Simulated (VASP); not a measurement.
# InAs (Fm-3m) in VASP: further runs, part 2 of 3

VASP 6.6.1. The steps go on from the part before.

**3. Single point, r2SCAN (22.87 Å³/atom)**

This run uses another cell than the first one, of 22.87 Å³/atom.

Input file POSCAR:

```
InAs
1.0
    0.0000000000      2.8384167465      2.8384167465
    2.8384167465      0.0000000000      2.8384167465
    2.8384167465      2.8384167465      0.0000000000
In As
1 1
Direct
    0.5000000000      0.5000000000      0.5000000000
    0.0000000000      0.0000000000      0.0000000000
```

Input file INCAR.step1:

```
SYSTEM = InAs
PREC     = Accurate       ! precision mode
ENCUT    = 550            ! plane-wave cutoff, eV
ISMEAR   = -1             ! smearing method
SIGMA    = 0.05           ! smearing width, eV
LREAL    = .False.        ! projectors in reciprocal space
LASPH    = .True.         ! aspherical terms in the spheres
NELM     = 120            ! most SCF steps
NBANDS   = 16             ! bands
GGA      = PE             ! functional
ALGO     = Normal         ! electronic algorithm
EDIFF    = 1E-5           ! SCF threshold, eV
LWAVE    = .True.         ! write WAVECAR
LCHARG   = .False.        ! write CHGCAR
GGA_COMPAT= .False.
```

Input file INCAR.step2:

```
SYSTEM = InAs
PREC     = Accurate       ! precision mode
ENCUT    = 550            ! plane-wave cutoff, eV
EDIFF    = 1E-6           ! SCF threshold, eV
ISMEAR   = -1             ! smearing method
SIGMA    = 0.05           ! smearing width, eV
LREAL    = .False.        ! projectors in reciprocal space
LASPH    = .True.         ! aspherical terms in the spheres
NELM     = 120            ! most SCF steps
ALGO     = Normal         ! electronic algorithm
ISIF     = 2              ! what is computed and relaxed
LWAVE    = .False.        ! write WAVECAR
LCHARG   = .False.        ! write CHGCAR
METAGGA  = R2SCAN         ! meta-GGA
LMIXTAU  = .True.       
NBANDS   = 16             ! bands
ISTART   = 1            
GGA_COMPAT= .False.
```

Input file KPOINTS:

```
regular mesh
0
Gamma
  8 8 8
  0 0 0
```

Potentials or basis: VASP PAW PBE potentials, release 64 (In_d, As).

Run with:

```console
$ cat potpaw_PBE.64/In_d/POTCAR potpaw_PBE.64/As/POTCAR > POTCAR
$ cp INCAR.step1 INCAR
$ mpirun -np 1 vasp_std > vasp.out
$ cp INCAR.step2 INCAR
$ mpirun -np 1 vasp_std > vasp.out
```

OUTCAR:

```text
SYSTEM = InAs
   PREC = Accurate
   ENCUT = 550
   EDIFF = 1E-6
   ISMEAR = -1
   LREAL = .False.
   LASPH = .True.
   NELM = 120
   ISIF = 2
   METAGGA = R2SCAN
   ISTART = 1

 ion  position               nearest neighbor table
   1  0.500  0.500  0.500-   2 2.84   2 2.84   2 2.84   2 2.84   2 2.84   2 2.84
   2  0.000  0.000  0.000-   1 2.84   1 2.84   1 2.84   1 2.84   1 2.84   1 2.84

  LATTYP: Found a face centered cubic cell.
 ALAT       =     5.6768334930

  Lattice vectors:

 A1 = (   0.0000000000,   2.8384167465,   2.8384167465)
 A2 = (   2.8384167465,   0.0000000000,   2.8384167465)
 A3 = (   2.8384167465,   2.8384167465,   0.0000000000)

Analysis of symmetry for initial positions (statically):
=====================================================================
 Subroutine PRICEL returns:
 Original cell was already a primitive cell.

 Routine SETGRP: Setting up the symmetry group for a
 face centered cubic supercell.

 Subroutine GETGRP returns: Found 48 space group operations
 (whereof 48 operations were pure point group operations)
 out of a pool of 48 trial point group operations.

The static configuration has the point symmetry O_h .

Analysis of symmetry for dynamics (positions and initial velocities):
=====================================================================
 Subroutine PRICEL returns:
 Original cell was already a primitive cell.

 Routine SETGRP: Setting up the symmetry group for a
 face centered cubic supercell.

 Subroutine GETGRP returns: Found 48 space group operations
 (whereof 48 operations were pure point group operations)
 out of a pool of 48 trial point group operations.

The dynamic configuration has the point symmetry O_h .

 Subroutine INISYM returns: Found 48 space group operations
 (whereof 48 operations are pure point group operations),
[... 110 lines left out ...]
   EFERMI =   0.00;   METHOD = LEGACY
   ISMEAR =    -1;   SIGMA  =   0.05  broadening in eV -4-tet -1-fermi 0-gaus
   EFERMI_NEDOS =   21; number of points for ismear=-14 and -15
   IALGO  =     38    algorithm
   IMIX   =      4    mixing-type and parameters
     AMIX     =   0.40;   BMIX     =  1.00
     AMIX_MAG =   1.60;   BMIX_MAG =  1.00
  volume/ion in A,a.u.               =      22.87       154.32
  Fermi-wavevector in a.u.,A,eV,Ry     =   1.199719  2.267140 19.583212  1.439325
  Thomas-Fermi vector in A             =   2.335574
   LORBIT       =      0    0 simple, 1 ext, 2 COOP (PROOUT), +10 PAW based schemes
   METAGGA = R2SCAN    functional components
   LHFCALC =     F    Hartree Fock is set to
   AEXX    =    0.0000 exact exchange contribution
   IVDW    =     0    specifies the selected vdW correction
   LEPSILON=     F    determine dielectric tensor
   LRPA    =     F    only Hartree local field effects (RPA)
 non-spin polarized calculation
  energy-cutoff  :      550.00
  volume of cell :       45.74
 maximum number of plane-waves:      1363
   NGX = 15   NGY = 15   NGZ = 15

 number of electron      18.0000006 magnetization

 Free energy of the ion-electron system (eV)
  ---------------------------------------------------
  ext. energy  EPLUGINS =         0.00000000
  ---------------------------------------------------
  free energy    TOTEN  =       -37.57439265 eV

  energy without entropy =      -37.56169667  energy(sigma->0) =      -37.56804466

 E-fermi :   6.2897     XC(G=0): -10.8710

 val. band max:        6.2759419714   @ k =   0.3750   0.0000   0.0000
 cond. band min:       6.3021810564   @ k =  -0.3750   0.3750   0.0000
 fundamental gap:      0.0262390850
 Fermi energy:         6.2896920132

 k-point     1 :       0.0000    0.0000    0.0000
  band No.  band energies     occupation
      1      -8.7350      2.00000
      2      -8.7350      2.00000
      3      -8.6994      2.00000
      4      -8.6994      2.00000
      5      -8.6994      2.00000
      6      -6.6359      2.00000
[... 433 lines left out ...]
      3      -8.6885      2.00000
      4      -8.6623      2.00000
      5      -8.6293      2.00000
      6      -4.2918      2.00000
[... 8 lines left out ...]
     15      16.6769      0.00000
     16      19.9453      0.00000

 [... further k-points ...]

------------------------ aborting loop because EDIFF is reached ----------------------------------------

  FORCE on cell =-STRESS in cart. coord.  units (eV):
  Direction    XX          YY          ZZ          XY          YZ          ZX
  --------------------------------------------------------------------------------------
  -------------------------------------------------------------------------------------
  Total        0.1012986      0.1012986      0.1012986     -0.0000000     -0.0000000      0.0000000
  in kB        3.5485873      3.5485873      3.5485873     -0.0000000     -0.0000000      0.0000000
  external PRESSURE =       3.5485873 kB  Pullay stress =       0.0000000 kB

 VOLUME and BASIS-vectors are now :
 -----------------------------------------------------------------------------
  energy-cutoff  :      550.00
  volume of cell :       45.74
      direct lattice vectors                 reciprocal lattice vectors
     0.000000000  2.838416747  2.838416747    -0.176154541  0.176154541  0.176154541
     2.838416747  0.000000000  2.838416747     0.176154541 -0.176154541  0.176154541
     2.838416747  2.838416747  0.000000000     0.176154541  0.176154541 -0.176154541

 POSITION                                       TOTAL-FORCE (eV/Angst)
 -----------------------------------------------------------------------------------
      2.83842      2.83842      2.83842         0.000000      0.000000      0.000000
      0.00000      0.00000      0.00000        -0.000000     -0.000000     -0.000000
 -----------------------------------------------------------------------------------
    total drift:                               -0.000000     -0.000000      0.000000

  FREE ENERGIE OF THE ION-ELECTRON SYSTEM (eV)
  ---------------------------------------------------
  free  energy   TOTEN  =       -37.5743926479 eV

  energy  without entropy=      -37.5616966697  energy(sigma->0) =      -37.56804466
```

OUTCAR.step1:

```text
SYSTEM = InAs
   PREC = Accurate
   ENCUT = 550
   ISMEAR = -1
   LREAL = .False.
   LASPH = .True.
[... 676 lines left out ...]
      2.83842      2.83842      2.83842         0.000000      0.000000     -0.000000
      0.00000      0.00000      0.00000        -0.000000     -0.000000      0.000000
 -----------------------------------------------------------------------------------
    total drift:                               -0.000000     -0.000000      0.000000

  FREE ENERGIE OF THE ION-ELECTRON SYSTEM (eV)
  ---------------------------------------------------
  free  energy   TOTEN  =        -7.3033098264 eV

  energy  without entropy=       -7.2918109705  energy(sigma->0) =       -7.29756040
```

Wall time 57 s (1 thread of Intel Xeon Platinum 8259CL at 2.50GHz (Skylake/Cascade Lake), shared host); peak memory 0.2 GiB.

Results:

```yaml
Free_energy: -37.5744 eV
Pressure: 0.4 GPa
Band_gap_on_the_k_mesh: zero (bands 9 and 10 overlap by 2.80 eV)
```

Caveat: the PAW data sets were made with another functional, which shifts forces and pressure a little; spin-orbit coupling is left out, which moves the levels of the heavy elements.

**4. Single point, r2SCAN (24.30 Å³/atom)**

This run uses another cell than the first one, of 24.30 Å³/atom.

Input file POSCAR:

```
InAs
1.0
    0.0000000000      2.8963595487      2.8963595487
    2.8963595487      0.0000000000      2.8963595487
    2.8963595487      2.8963595487      0.0000000000
In As
1 1
Direct
    0.5000000000      0.5000000000      0.5000000000
    0.0000000000      0.0000000000      0.0000000000
```

Input file INCAR.step1:

```
SYSTEM = InAs
PREC = Accurate
ENCUT = 550
ISMEAR = -1
SIGMA = 0.05
LREAL = .FALSE.
LASPH = .TRUE.
NELM = 120
NBANDS = 16
GGA = PE
ALGO = Normal
EDIFF = 1E-5
LWAVE = .TRUE.
LCHARG = .FALSE.
GGA_COMPAT = .FALSE.
```

Input file INCAR.step2:

```
SYSTEM = InAs
PREC = Accurate
ENCUT = 550
EDIFF = 1E-6
ISMEAR = -1
SIGMA = 0.05
LREAL = .FALSE.
LASPH = .TRUE.
NELM = 120
ALGO = Normal
ISIF = 2
LWAVE = .FALSE.
LCHARG = .FALSE.
METAGGA = R2SCAN
LMIXTAU = .TRUE.
NBANDS = 16
ISTART = 1
GGA_COMPAT = .FALSE.
```

Input file KPOINTS:

```
regular mesh
0
G
  8 8 8
  0 0 0
```

Potentials or basis: VASP PAW PBE potentials, release 64 (In_d, As).

Run with:

```console
$ cat potpaw_PBE.64/In_d/POTCAR potpaw_PBE.64/As/POTCAR > POTCAR
$ cp INCAR.step1 INCAR
$ mpirun -np 1 vasp_std > vasp.out
$ cp INCAR.step2 INCAR
$ mpirun -np 1 vasp_std > vasp.out
```

OUTCAR:

```text
SYSTEM = InAs
   PREC = Accurate
   ENCUT = 550
   EDIFF = 1E-6
   ISMEAR = -1
   LREAL = .FALSE.
   LASPH = .TRUE.
   NELM = 120
   ISIF = 2
   METAGGA = R2SCAN
   ISTART = 1

 ion  position               nearest neighbor table
   1  0.500  0.500  0.500-   2 2.90   2 2.90   2 2.90   2 2.90   2 2.90   2 2.90
   2  0.000  0.000  0.000-   1 2.90   1 2.90   1 2.90   1 2.90   1 2.90   1 2.90

  LATTYP: Found a face centered cubic cell.
 ALAT       =     5.7927190974

  Lattice vectors:

 A1 = (   0.0000000000,   2.8963595487,   2.8963595487)
 A2 = (   2.8963595487,   0.0000000000,   2.8963595487)
 A3 = (   2.8963595487,   2.8963595487,   0.0000000000)

Analysis of symmetry for initial positions (statically):
=====================================================================
 Subroutine PRICEL returns:
 Original cell was already a primitive cell.

 Routine SETGRP: Setting up the symmetry group for a
 face centered cubic supercell.

 Subroutine GETGRP returns: Found 48 space group operations
 (whereof 48 operations were pure point group operations)
 out of a pool of 48 trial point group operations.

The static configuration has the point symmetry O_h .

Analysis of symmetry for dynamics (positions and initial velocities):
=====================================================================
 Subroutine PRICEL returns:
 Original cell was already a primitive cell.

 Routine SETGRP: Setting up the symmetry group for a
 face centered cubic supercell.

 Subroutine GETGRP returns: Found 48 space group operations
 (whereof 48 operations were pure point group operations)
 out of a pool of 48 trial point group operations.

The dynamic configuration has the point symmetry O_h .

 Subroutine INISYM returns: Found 48 space group operations
 (whereof 48 operations are pure point group operations),
 and found     1 'primitive' translations

----------------------------------------------------------------------------------------

                                     Primitive cell

  volume of cell :      48.5945

  direct lattice vectors                    reciprocal lattice vectors
     0.000000000  2.896359549  2.896359549    -0.172630501  0.172630501  0.172630501
     2.896359549  0.000000000  2.896359549     0.172630501 -0.172630501  0.172630501
     2.896359549  2.896359549  0.000000000     0.172630501  0.172630501 -0.172630501

  length of vectors
     4.096070955  4.096070955  4.096070955     0.299004799  0.299004799  0.299004799

  position of ions in fractional coordinates (direct lattice)
     0.500000000  0.500000000  0.500000000
     0.000000000  0.000000000  0.000000000

  ion indices of the primitive-cell ions
   primitive index   ion index
                 1           1
                 2           2

----------------------------------------------------------------------------------------

 KPOINTS: regular mesh

Automatic generation of k-mesh.
 Grid dimensions read from file:
 generate k-points for:    8    8    8

 Generating k-lattice:

  Cartesian coordinates                     Fractional coordinates (reciprocal lattice)
    -0.021578813  0.021578813  0.021578813     0.125000000  0.000000000  0.000000000
     0.021578813 -0.021578813  0.021578813     0.000000000  0.125000000  0.000000000
     0.021578813  0.021578813 -0.021578813     0.000000000  0.000000000  0.125000000

  Length of vectors
     0.037375600  0.037375600  0.037375600

  Shift w.r.t. Gamma in fractional coordinates (k-lattice)
     0.000000000  0.000000000  0.000000000

 Subroutine IBZKPT returns following result:
 ===========================================

 Found     29 irreducible k-points:

 Following reciprocal coordinates:
            Coordinates               Weight
  0.000000  0.000000  0.000000      1.000000
  0.125000  0.000000  0.000000      8.000000
  0.250000  0.000000  0.000000      8.000000
  0.375000  0.000000  0.000000      8.000000
  0.500000  0.000000  0.000000      4.000000
  0.125000  0.125000  0.000000      6.000000
[... 16 lines left out ...]
  0.500000  0.250000  0.125000     48.000000
 -0.375000  0.250000  0.125000     24.000000
 [... further k-points ...]
   k-points           NKPTS =     29   k-points in BZ     NKDIM =     29   number of bands    NBANDS=     16
   number of dos      NEDOS =    301   number of ions     NIONS =      2
   total plane-waves  NPLWV =  32768
   dimension x,y,z NGX =    32 NGY =   32 NGZ =   32
   dimension x,y,z NGXF=    64 NGYF=   64 NGZF=   64
   ions per type =               1   1
   NGX,Y,Z   is equivalent  to a cutoff of  12.99, 12.99, 12.99 a.u.
   NGXF,Y,Z  is equivalent  to a cutoff of  25.98, 25.98, 25.98 a.u.
 SYSTEM =  InAs
   PREC   = accura    normal or accurate (medium, high low for compatibility)
   ISTART =      1    job   : 0-new  1-cont  2-samecut
   ICHARG =      0    charge: 1-file 2-atom 10-const
   ISPIN  =      1    spin polarized calculation?
   LNONCOLLINEAR =      F non collinear calculations
   LSORBIT =      F    spin-orbit coupling
   LASPH  =      T    aspherical Exc in radial PAW
   ENCUT  =  550.0 eV  40.42 Ry    6.36 a.u.   7.83  7.83  7.83*2*pi/ulx,y,z
   NELM   =    120;   NELMIN=  2; NELMDL=  0     # of ELM steps
   EDIFF  = 0.1E-05   stopping-criterion for ELM
   LREAL  =      F    real-space projection
   EDIFFG = 0.1E-04   stopping-criterion for IOM
   NSW    =      0    number of steps for IOM
   IBRION =     -1    ionic relax: 0-MD 1-quasi-New 2-CG
   NFREE  =      0    steps in history (QN), initial steepest desc. (CG)
   ISIF   =      2    stress and relaxation
   ISYM   =      2    0-nonsym 1-usesym 2-fastsym
   POTIM  = 0.5000    time-step for ionic-motion
   TEBEG  =    0.0;   TEEND  =   0.0 temperature during run
   PSTRESS=    0.0 pullay stress
   NELECT =      18.0000    total number of electrons
   NUPDOWN=      -1.0000    fix difference up-down
   EMIN   =  10.00;   EMAX   =-10.00  energy-range for DOS
   EFERMI =   0.00;   METHOD = LEGACY
   ISMEAR =    -1;   SIGMA  =   0.05  broadening in eV -4-tet -1-fermi 0-gaus
   EFERMI_NEDOS =   21; number of points for ismear=-14 and -15
   IALGO  =     38    algorithm
   IMIX   =      4    mixing-type and parameters
     AMIX     =   0.40;   BMIX     =  1.00
     AMIX_MAG =   1.60;   BMIX_MAG =  1.00
  volume/ion in A,a.u.               =      24.30       163.97
  Fermi-wavevector in a.u.,A,eV,Ry     =   1.175718  2.221785 18.807510  1.382313
  Thomas-Fermi vector in A             =   2.312094
   LORBIT       =      0    0 simple, 1 ext, 2 COOP (PROOUT), +10 PAW based schemes
   METAGGA = R2SCAN    functional components
   LHFCALC =     F    Hartree Fock is set to
   AEXX    =    0.0000 exact exchange contribution
   IVDW    =     0    specifies the selected vdW correction
   LEPSILON=     F    determine dielectric tensor
   LRPA    =     F    only Hartree local field effects (RPA)
 non-spin polarized calculation
  energy-cutoff  :      550.00
  volume of cell :       48.59
 maximum number of plane-waves:      1436
   NGX = 15   NGY = 15   NGZ = 15

 number of electron      17.9999993 magnetization

 Free energy of the ion-electron system (eV)
  ---------------------------------------------------
  ext. energy  EPLUGINS =         0.00000000
  ---------------------------------------------------
  free energy    TOTEN  =       -37.54592378 eV

  energy without entropy =      -37.53242373  energy(sigma->0) =      -37.53917375

 E-fermi :   5.5851     XC(G=0): -10.5743

 val. band max:        5.5688924641   @ k =  -0.3750   0.3750   0.0000
 cond. band min:       5.5917113582   @ k =   0.3750   0.0000   0.0000
 fundamental gap:      0.0228188941
 Fermi energy:         5.5851124873

 k-point     1 :       0.0000    0.0000    0.0000
  band No.  band energies     occupation
      1      -9.3347      2.00000
      2      -9.3347      2.00000
      3      -9.3041      2.00000
      4      -9.3041      2.00000
      5      -9.3041      2.00000
      6      -6.8932      2.00000
[... 8 lines left out ...]
     15      13.4627      0.00000
     16      13.4627      0.00000
[... 419 lines left out ...]
 k-point    24 :      -0.3750    0.2500    0.1250
  band No.  band energies     occupation
      1      -9.4545      2.00000
      2      -9.3621      2.00000
      3      -9.2937      2.00000
      4      -9.2733      2.00000
      5      -9.2473      2.00000
      6      -4.8176      2.00000
[... 8 lines left out ...]
     15      15.7590      0.00000
     16      18.9371      0.00000

 [... further k-points ...]

------------------------ aborting loop because EDIFF is reached ----------------------------------------

  FORCE on cell =-STRESS in cart. coord.  units (eV):
  Direction    XX          YY          ZZ          XY          YZ          ZX
  --------------------------------------------------------------------------------------
  -------------------------------------------------------------------------------------
  Total       -1.0447019     -1.0447019     -1.0447019      0.0000000     -0.0000000      0.0000000
  in kB      -34.4441552    -34.4441552    -34.4441552      0.0000000     -0.0000000      0.0000000
  external PRESSURE =     -34.4441552 kB  Pullay stress =       0.0000000 kB

 VOLUME and BASIS-vectors are now :
 -----------------------------------------------------------------------------
  energy-cutoff  :      550.00
  volume of cell :       48.59
      direct lattice vectors                 reciprocal lattice vectors
     0.000000000  2.896359549  2.896359549    -0.172630501  0.172630501  0.172630501
     2.896359549  0.000000000  2.896359549     0.172630501 -0.172630501  0.172630501
     2.896359549  2.896359549  0.000000000     0.172630501  0.172630501 -0.172630501

 POSITION                                       TOTAL-FORCE (eV/Angst)
 -----------------------------------------------------------------------------------
      2.89636      2.89636      2.89636         0.000000     -0.000000      0.000000
      0.00000      0.00000      0.00000        -0.000000      0.000000      0.000000
 -----------------------------------------------------------------------------------
    total drift:                               -0.000000     -0.000000      0.000000

  FREE ENERGIE OF THE ION-ELECTRON SYSTEM (eV)
  ---------------------------------------------------
  free  energy   TOTEN  =       -37.5459237756 eV

  energy  without entropy=      -37.5324237263  energy(sigma->0) =      -37.53917375
```

It took 60 s on 1 thread of Intel Xeon Platinum 8259CL at 2.50GHz (Skylake/Cascade Lake), shared host; peak memory 0.19 GiB.

Results:

| Quantity | Value |
| --- | --- |
| Free energy | -37.5459 eV |
| Pressure | -3.4 GPa |
| Band gap on the k mesh | zero (bands 9 and 10 overlap by 2.58 eV) |

Caveat: the cell stands under tension; the PAW data sets were made with another functional, which shifts forces and pressure a little; spin-orbit coupling is left out, which moves the levels of the heavy elements.

(Part 2 of 3 ends here.)

The gap in the log of VASP goes by the Fermi energy; the results here count the filled bands.